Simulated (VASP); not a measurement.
# Si (I4_1/amd) in VASP: a series of runs

Si is run at these levels: LDA; tasks: electric field gradients.

All numbers are computed with VASP 6.6.1; they aren't measurements. Logs are shortened: lines on timing, memory, paths and dates and some standing lists are left out, and cuts for length are marked.

**1. The cell of the first run**

It takes space group I4_1/amd (No. 141, tetragonal). Conventional cell: a = 3.840 Å, b = 3.840 Å, c = 5.485 Å, α = 90.00°, β = 90.00°, γ = 90.00°. Si (site symmetry -4m2) has 4 Si at 2.36 Å within 3.1 Å.

**2. Electric field gradients, LDA (zz strain of +1 %)**

Input file INCAR:

```
SYSTEM = Si
PREC = Accurate
ENCUT = 400
EDIFF = 1E-8
ISMEAR = -1
SIGMA = 0.08
LREAL = .False.
LASPH = .True.
NELM = 120
ALGO = Normal
ISIF = 2
LWAVE = .False.
LCHARG = .False.
LEFG = .True.
NBANDS = 11
GGA_COMPAT = .False.
```

Input file KPOINTS:

```
regular mesh
0
Gamma
  12 12 12
  0 0 0
```

Input file POSCAR:

```
Si
1.0
    0.0000000000      2.7154700000      2.7426247000
    2.7154700000      0.0000000000      2.7426247000
    2.7154700000      2.7154700000      0.0000000000
Si
2
Direct
    0.5000000000      0.5000000000      0.5000000000
    0.7500000000      0.7500000000      0.7500000000
```

Potentials or basis: VASP PAW LDA potentials, release 64 (Si).

The run is started by

```
$ cat potpaw_LDA.64/Si/POTCAR > POTCAR
$ mpirun -np 1 vasp_std > vasp.out
```

OUTCAR:

```text
SYSTEM = Si
   PREC = Accurate
   ENCUT = 400
   EDIFF = 1E-8
   ISMEAR = -1
   LREAL = .False.
   LASPH = .True.
   NELM = 120
   ISIF = 2

 ion  position               nearest neighbor table
   1  0.500  0.500  0.500-   2 2.36   2 2.36   2 2.36   2 2.36
   2  0.750  0.750  0.750-   1 2.36   1 2.36   1 2.36   1 2.36

  LATTYP: Found a body centered tetragonal cell.
 ALAT       =     3.8402545022
 C/A-ratio  =     1.4283556980

  Lattice vectors:

 A1 = (  -2.7154700000,   0.0000000000,   2.7426247000)
 A2 = (   2.7154700000,   0.0000000000,   2.7426247000)
 A3 = (   0.0000000000,   2.7154700000,  -2.7426247000)

Analysis of symmetry for initial positions (statically):
=====================================================================
 Subroutine PRICEL returns:
 Original cell was already a primitive cell.

 Routine SETGRP: Setting up the symmetry group for a
 body centered tetragonal supercell.

 Subroutine GETGRP returns: Found 16 space group operations
 (whereof  8 operations were pure point group operations)
 out of a pool of 16 trial point group operations.

The static configuration has the point symmetry D_2d.
 The point group associated with its full space group is D_4h.

Analysis of symmetry for dynamics (positions and initial velocities):
=====================================================================
 Subroutine PRICEL returns:
 Original cell was already a primitive cell.

 Routine SETGRP: Setting up the symmetry group for a
 body centered tetragonal supercell.

 Subroutine GETGRP returns: Found 16 space group operations
 (whereof  8 operations were pure point group operations)
 out of a pool of 16 trial point group operations.

The dynamic configuration has the point symmetry D_2d.
 The point group associated with its full space group is D_4h.

 Subroutine INISYM returns: Found 16 space group operations
 (whereof  8 operations are pure point group operations),
 and found     1 'primitive' translations

----------------------------------------------------------------------------------------

                                     Primitive cell

  volume of cell :      40.4470

  direct lattice vectors                    reciprocal lattice vectors
     0.000000000  2.715470000  2.742624700    -0.184130187  0.184130187  0.182307116
     2.715470000  0.000000000  2.742624700     0.184130187 -0.184130187  0.182307116
     2.715470000  2.715470000  0.000000000     0.184130187  0.184130187 -0.182307116

  length of vectors
     3.859503539  3.859503539  3.840254502     0.317873774  0.317873774  0.317873774

  position of ions in fractional coordinates (direct lattice)
     0.500000000  0.500000000  0.500000000
     0.750000000  0.750000000  0.750000000

  ion indices of the primitive-cell ions
   primitive index   ion index
                 1           1
                 2           2

----------------------------------------------------------------------------------------

 KPOINTS: regular mesh

Automatic generation of k-mesh.
 Grid dimensions read from file:
 generate k-points for:   12   12   12

 Generating k-lattice:

  Cartesian coordinates                     Fractional coordinates (reciprocal lattice)
    -0.015344182  0.015344182  0.015192260     0.083333333  0.000000000  0.000000000
     0.015344182 -0.015344182  0.015192260     0.000000000  0.083333333  0.000000000
     0.015344182  0.015344182 -0.015192260    -0.000000000 -0.000000000  0.083333333

  Length of vectors
     0.026489481  0.026489481  0.026489481

  Shift w.r.t. Gamma in fractional coordinates (k-lattice)
     0.000000000  0.000000000  0.000000000

 Subroutine IBZKPT returns following result:
 ===========================================

 Found    163 irreducible k-points:

 Following reciprocal coordinates:
            Coordinates               Weight
  0.000000  0.000000  0.000000      1.000000
  0.083333  0.000000  0.000000      8.000000
  0.166667  0.000000  0.000000      8.000000
  0.250000 -0.000000  0.000000      8.000000
  0.333333 -0.000000  0.000000      8.000000
  0.416667 -0.000000  0.000000      8.000000
[... 16 lines left out ...]
  0.500000  0.166667  0.000000      8.000000
 -0.416667  0.166667  0.000000      8.000000
 [... further k-points ...]
   k-points           NKPTS =    163   k-points in BZ     NKDIM =    163   number of bands    NBANDS=     11
   number of dos      NEDOS =    301   number of ions     NIONS =      2
   total plane-waves  NPLWV =  21952
   dimension x,y,z NGX =    28 NGY =   28 NGZ =   28
   dimension x,y,z NGXF=    56 NGYF=   56 NGZF=   56
   ions per type =               2
   NGX,Y,Z   is equivalent  to a cutoff of  12.06, 12.06, 12.12 a.u.
   NGXF,Y,Z  is equivalent  to a cutoff of  24.12, 24.12, 24.24 a.u.
 SYSTEM =  Si
   PREC   = accura    normal or accurate (medium, high low for compatibility)
   ISTART =      0    job   : 0-new  1-cont  2-samecut
   ICHARG =      2    charge: 1-file 2-atom 10-const
   ISPIN  =      1    spin polarized calculation?
   LNONCOLLINEAR =      F non collinear calculations
   LSORBIT =      F    spin-orbit coupling
   LASPH  =      T    aspherical Exc in radial PAW
   ENCUT  =  400.0 eV  29.40 Ry    5.42 a.u.   6.29  6.29  6.26*2*pi/ulx,y,z
   NELM   =    120;   NELMIN=  2; NELMDL= -5     # of ELM steps
   EDIFF  = 0.1E-07   stopping-criterion for ELM
   LREAL  =      F    real-space projection
   EDIFFG = 0.1E-06   stopping-criterion for IOM
   NSW    =      0    number of steps for IOM
   IBRION =     -1    ionic relax: 0-MD 1-quasi-New 2-CG
   NFREE  =      0    steps in history (QN), initial steepest desc. (CG)
   ISIF   =      2    stress and relaxation
   ISYM   =      2    0-nonsym 1-usesym 2-fastsym
   POTIM  = 0.5000    time-step for ionic-motion
   TEBEG  =    0.0;   TEEND  =   0.0 temperature during run
   PSTRESS=    0.0 pullay stress
   NELECT =       8.0000    total number of electrons
   NUPDOWN=      -1.0000    fix difference up-down
   EMIN   =  10.00;   EMAX   =-10.00  energy-range for DOS
   EFERMI =   0.00;   METHOD = LEGACY
   ISMEAR =    -1;   SIGMA  =   0.08  broadening in eV -4-tet -1-fermi 0-gaus
   EFERMI_NEDOS =   21; number of points for ismear=-14 and -15
   IALGO  =     38    algorithm
   IMIX   =      4    mixing-type and parameters
     AMIX     =   0.40;   BMIX     =  1.00
     AMIX_MAG =   1.60;   BMIX_MAG =  1.00
  volume/ion in A,a.u.               =      20.22       136.47
  Fermi-wavevector in a.u.,A,eV,Ry     =   0.953841  1.802498 12.378755  0.909813
  Thomas-Fermi vector in A             =   2.082533
   LORBIT       =      0    0 simple, 1 ext, 2 COOP (PROOUT), +10 PAW based schemes
   GGA     = CA    functional components
   LHFCALC =     F    Hartree Fock is set to
   AEXX    =    0.0000 exact exchange contribution
   IVDW    =     0    specifies the selected vdW correction
   LEPSILON=     F    determine dielectric tensor
   LRPA    =     F    only Hartree local field effects (RPA)
 non-spin polarized calculation
  energy-cutoff  :      400.00
  volume of cell :       40.45
 maximum number of plane-waves:       749
 NGX is ok and might be reduce to    28

 number of electron       8.0000000 magnetization

 Free energy of the ion-electron system (eV)
  ---------------------------------------------------
  ext. energy  EPLUGINS =         0.00000000
  ---------------------------------------------------
  free energy    TOTEN  =       -11.91110929 eV

  energy without entropy =      -11.91064864  energy(sigma->0) =      -11.91087897

 E-fermi :   5.9022     XC(G=0):  -9.5681

 val. band max:        5.6907617998   @ k =   0.0000   0.0000   0.0000
 cond. band min:       6.1245775465   @ k =   0.4167   0.0000   0.4167
 fundamental gap:      0.4338157467
 Fermi energy:         5.9021820474

 k-point     1 :       0.0000    0.0000    0.0000
  band No.  band energies     occupation
      1      -6.2214      2.00000
      2       5.6207      1.94242
      3       5.6908      1.86713
      4       5.6908      1.86713
      5       8.1759      0.00000
      6       8.1759      0.00000
      7       8.2116      0.00000
      8       8.7599      0.00000
      9      13.3013      0.00000
     10      13.3024      0.00000
     11      13.4821      0.00000
[... 309 lines left out ...]
 k-point    24 :      -0.4167    0.1667    0.0000
  band No.  band energies     occupation
      1      -3.6361      2.00000
      2      -1.0821      2.00000
      3       2.6364      2.00000
      4       4.1407      2.00000
      5       7.8161      0.00000
      6       9.5707      0.00000
      7      10.0357      0.00000
      8      13.5726      0.00000
      9      14.0210      0.00000
     10      14.3624      0.00000
     11      16.5855      0.00000

 [... further k-points ...]

------------------------ aborting loop because EDIFF is reached ----------------------------------------

  FORCE on cell =-STRESS in cart. coord.  units (eV):
  Direction    XX          YY          ZZ          XY          YZ          ZX
  --------------------------------------------------------------------------------------
  -------------------------------------------------------------------------------------
  Total       -0.5110418     -0.5110418     -0.7551497      0.0000000      0.0000000     -0.0000000
  in kB      -20.2432658    -20.2432658    -29.9128112      0.0000000      0.0000000     -0.0000000
  external PRESSURE =     -23.4664476 kB  Pullay stress =       0.0000000 kB

 VOLUME and BASIS-vectors are now :
 -----------------------------------------------------------------------------
  energy-cutoff  :      400.00
  volume of cell :       40.45
      direct lattice vectors                 reciprocal lattice vectors
     0.000000000  2.715470000  2.742624700    -0.184130187  0.184130187  0.182307116
     2.715470000  0.000000000  2.742624700     0.184130187 -0.184130187  0.182307116
     2.715470000  2.715470000  0.000000000     0.184130187  0.184130187 -0.182307116

 POSITION                                       TOTAL-FORCE (eV/Angst)
 -----------------------------------------------------------------------------------
      2.71547      2.71547      2.74262        -0.000000     -0.000000      0.000000
      4.07320      4.07320      4.11394         0.000000      0.000000     -0.000000
 -----------------------------------------------------------------------------------
    total drift:                                0.000000      0.000000     -0.000000

  FREE ENERGIE OF THE ION-ELECTRON SYSTEM (eV)
  ---------------------------------------------------
  free  energy   TOTEN  =       -11.9111092925 eV

  energy  without entropy=      -11.9106486431  energy(sigma->0) =      -11.91087897

 Electric field gradients (V/A^2)
---------------------------------------------------------------------
 ion       V_xx      V_yy      V_zz      V_xy      V_xz      V_yz
---------------------------------------------------------------------
   1       0.039     0.039    -0.077    -0.000    -0.000    -0.000
   2       0.039     0.039    -0.077    -0.000    -0.000    -0.000
---------------------------------------------------------------------

 Electric field gradients after diagonalization (V/A^2)
 (convention: |V_zz| > |V_xx| > |V_yy|)
----------------------------------------------------------------------
 ion       V_xx      V_yy      V_zz     asymmetry (V_yy - V_xx)/ V_zz
----------------------------------------------------------------------
   1       0.039     0.038    -0.077       0.003
   2       0.039     0.038    -0.077       0.003
----------------------------------------------------------------------

           NMR quadrupolar parameters

 Cq : quadrupolar parameter    Cq=e*Q*V_zz/h
 eta: asymmetry parameters     (V_yy - V_xx)/ V_zz
 Q  : nuclear electric quadrupole moment in mb (millibarn)
----------------------------------------------------------------------
 ion       Cq(MHz)       eta       Q (mb)
----------------------------------------------------------------------
   1      -0.000       0.003       1.000
   2      -0.000       0.003       1.000
----------------------------------------------------------------------
```

Run time: 40 s. Hardware: 1 thread of Intel Xeon 8481C, shared host; peak memory 0.16 GiB.

Results:

* Free energy: -11.9111 eV
* Pressure: -2.3 GPa
* Band gap on the k mesh: 0.43 eV (least direct gap 2.49 eV)
* Largest electric field gradient by atom: Si -0.08 V/Å²

Caveat: the cell differs from its parent crystal (zz strain of +1 %); without QUAD_EFG the Cq values of the log hold for a quadrupole moment of 1 mb, not for the nuclei. A k mesh can miss the band edges.

[end of part 1 of 2]
